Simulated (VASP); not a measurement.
Set up this calculation in VASP 6.6.1, as the native input.

```
Task                   : single point
Functional             : PBE
Dispersion             : D3(BJ)
Potentials or basis    : VASP PAW PBE potentials, release 64 (Sc_sv, H)
Cutoff                 : 520 eV
k mesh                 : 3 × 2 × 3
Occupations            : gaussian, width 0.15 eV
Spin                   : no spin polarisation
Dipole correction      : no
Further INCAR settings : ALGO = Normal; EDIFF = 1e-06; NBANDS = 78
```

The structure of Sc12H (a cell with a defect) lies in POSCAR:

```
Sc12H
1.0
    6.6200000000      0.0000000000      0.0000000000
   -4.9650000000      8.5996320000      0.0000000000
    0.0000000000      0.0000000000      5.2761400000
Sc H
12 1
Direct
    0.0010787009     -0.0012876132     -0.0034231465
    0.1638450840      0.2197849861      0.4960107200
    0.0030700614      0.3346311796     -0.0035211348
    0.1678437264      0.5530484328      0.4994812495
   -0.0011913244      0.6664703792      0.0139192667
    0.1722644083      0.8949221316      0.4987295637
    0.5007101890     -0.0006728195     -0.0032457440
    0.6695151998      0.2227197629      0.4961090873
    0.5009793242      0.3327186559     -0.0040237750
    0.6587346780      0.5520601347      0.4987991221
    0.4982302251      0.6647440263     -0.0029790718
    0.6672113876      0.8884111553      0.4964172672
   -0.0014224370      0.6675370527      0.4514078474
```

These files were run (other wordings do the same):

INCAR

```
SYSTEM = Sc12H
ALGO = Normal
EDIFF = 1E-6
ENCUT = 520
GGA = PE
ISIF = 2
ISMEAR = 0
IVDW = 12
LASPH = .TRUE.
LCHARG = .FALSE.
LREAL = .FALSE.
LWAVE = .FALSE.
NBANDS = 78
NELM = 100
PREC = Accurate
SIGMA = 0.15
```

KPOINTS

```
k-points
0
G
  3 2 3
  0 0 0
```

Potentials or basis: VASP PAW PBE potentials, release 64 (Sc_sv, H).

Run with:

```bash
$ cat potpaw_PBE.64/Sc_sv/POTCAR potpaw_PBE.64/H/POTCAR > POTCAR
$ mpirun -np 1 vasp_std > vasp.out
```

It gave:

The pressure is -2.8 GPa and the largest force is 0.316 eV/Å. The band gap on the k mesh is zero (an odd number of electrons rules out a gap without spin polarisation). The dispersion energy per atom is -0.362 eV.

Caveat: the k points lie up to 0.40 Å⁻¹ apart, too coarse for converged energies and pressures of a metal.

It took 8.3 min on 1 thread of Intel Xeon 8481C, on a shared host, peak memory 0.48 GiB.
